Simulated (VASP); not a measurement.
LiRh, 2 atoms in the cell. Symmetry: P-6m2, No. 187, hexagonal system. The conventional cell has a = 2.599 Å, b = 2.599 Å, c = 4.282 Å, α = 90.00°, β = 90.00°, γ = 120.00°. Within 3.4 Å of Li (site symmetry -6m2) lie 6 Li at 2.60 Å and 6 Rh at 2.61 Å. Within 3.4 Å of Rh (site symmetry -6m2) lie 6 Rh at 2.60 Å and 6 Li at 2.61 Å. 

- Program: VASP 6.6.1
- Task: relaxation of shape and atoms at fixed volume
- Functional: PBEsol
- Potentials or basis: VASP PAW PBE potentials, release 64 (Li_sv, Rh_pv)
- Cutoff: 600 eV
- k mesh: 18 × 18 × 10
- Occupations: gaussian, width 0.1 eV
- Spin: no spin polarisation
- Dipole correction: no
- Further INCAR settings: ALGO = Normal; EDIFF = 1e-06; IBRION = 2; EDIFFG = -0.01; NSW = 50; ISIF = 4

Potentials or basis: VASP PAW PBE potentials, release 64 (Li_sv, Rh_pv).

The run is started by

```bash
$ cat potpaw_PBE.64/Li_sv/POTCAR potpaw_PBE.64/Rh_pv/POTCAR > POTCAR
$ mpirun -np 1 vasp_std > vasp.out
```

Hardware: 1 thread of Intel(R) Xeon(R) Platinum 8559C (Emerald Rapids) (shared host).

Q: Estimate the wall time of this run.

A: It took 52 s on 1 thread of Intel(R) Xeon(R) Platinum 8559C (Emerald Rapids), with other jobs on the host, peak memory 0.23 GiB. Counts: scf iterations 18, k points 222, ion steps 2.
